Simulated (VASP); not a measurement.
Wanted: the native input for a VASP 6.6.1 run.

| Quantity | Value |
| --- | --- |
| Task | relaxation of cell and atoms |
| Functional | PBE |
| Potentials or basis | VASP PAW PBE potentials, release 64 (Si) |
| Cutoff | 600 eV |
| k mesh | 18 × 18 × 18 |
| Occupations | gaussian, width 0.1 eV |
| Spin | no spin polarisation |
| Dipole correction | no |
| Further INCAR settings | ALGO = Normal; EDIFF = 1e-07; IBRION = 2; EDIFFG = -0.01; NSW = 100; ISIF = 3 |

The structure of Si lies in POSCAR:

```
Si
1.0
   -1.7451398906      1.7451398906      5.0988753730
    1.7451398906     -1.7451398906      5.0988753730
    1.7451398906      1.7451398906     -5.0988753730
Si
4
Direct
    0.7863204422      0.7863204422      0.0000000000
    0.5363204422      0.0363204422      0.5000000000
    0.2136795578      0.2136795578      0.0000000000
    0.9636795578      0.4636795578      0.5000000000
```

The cell was generated, and may not be a known phase.

These files were run (other wordings do the same):

INCAR

```
PREC = Accurate
ENCUT = 600
EDIFF = 1E-7
ISMEAR = 0
SIGMA = 0.1
LREAL = False
LASPH = True
NELM = 60
ALGO = Normal
ISIF = 3
LWAVE = False
LCHARG = False
GGA = PE
IBRION = 2
NSW = 100
EDIFFG = -0.01
```

KPOINTS

```
Automatic mesh
0
Gamma
  18 18 18
```

Potentials or basis: VASP PAW PBE potentials, release 64 (Si).

The run is started by

```console
$ cat potpaw_PBE.64/Si/POTCAR > POTCAR
$ mpirun -np 1 vasp_std > vasp.out
```

Results of the run:

```json
{
 "Relaxed volume": "15.70 Å³/atom",
 "Relaxed cell": "a = 5.844 Å, b = 5.844 Å, c = 5.844 Å, α = 145.79°, β = 145.79°, γ = 49.16°",
 "Space group after relaxing (to 0.1 Å)": "I4_1/amd (No. 141)",
 "Energy gained by relaxing": "6.5 meV/atom",
 "Ionic steps": "11",
 "Pressure after relaxing": "-0.1 GPa",
 "Band gap on the k mesh": "zero (bands 8 and 9 overlap by 4.83 eV)"
}
```

Run time: 72 min on 1 thread of Intel(R) Xeon(R) Platinum 8375C CPU @ 2.90GHz (Ice Lake), with other jobs on the host, peak memory 0.58 GiB.
